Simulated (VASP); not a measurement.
Runs of VASP 6.6.1 on BN. The structure is that of space group P6_3/mmc (No. 194), or close to it. The cells are those of the table. 

```tsv
task	cell	k mesh	smearing	gap on the mesh (eV)	pressure (GPa)
relaxation of cell and atoms	relaxed from a = 2.498, b = 2.498, c = 6.636 Å, angles 90.0, 90.0, 120.0°, 4 atoms	12 × 12 × 4	gaussian 0.02 eV	4.25	0.0
single point	a = 2.498, b = 2.498, c = 6.636 Å, angles 90.0, 90.0, 120.0°, 4 atoms	9 × 9 × 4	gaussian 0.1 eV	4.41	2.3
single point	a = 2.510, b = 2.510, c = 6.995 Å, angles 90.0, 90.0, 120.0°, 4 atoms	12 × 12 × 4	gaussian 0.02 eV	(a)	-1.3
single point	a = 2.501, b = 2.501, c = 6.245 Å, angles 90.0, 90.0, 120.0°, 4 atoms	12 × 12 × 4	gaussian 0.02 eV	(b)	2.2
single point	a = 2.504, b = 2.504, c = 6.429 Å, angles 90.0, 90.0, 120.0°, 4 atoms	12 × 12 × 4	gaussian 0.02 eV	4.20	0.9
```

Alike in all rows: level PBE+D3(BJ); potentials or basis VASP PAW PBE potentials, release 64 (B, N); no spin polarisation; cutoff (eV) 600.

Problem. Fill in the values left out.

Solution. (a) 4.34; (b) 4.15.

A k mesh can miss the band edges.

Wall time of the runs with 4 atoms in the input: PBE+D3(BJ) single point (4 runs), 17 to 62 s each; PBE+D3(BJ) cell relaxation, 2.1 min. They ran on one MPI rank of Intel Xeon (Emerald Rapids) or Intel Xeon 8481C. Each time covers all that its run computed. The hosts were shared with other jobs, which can slow a run.
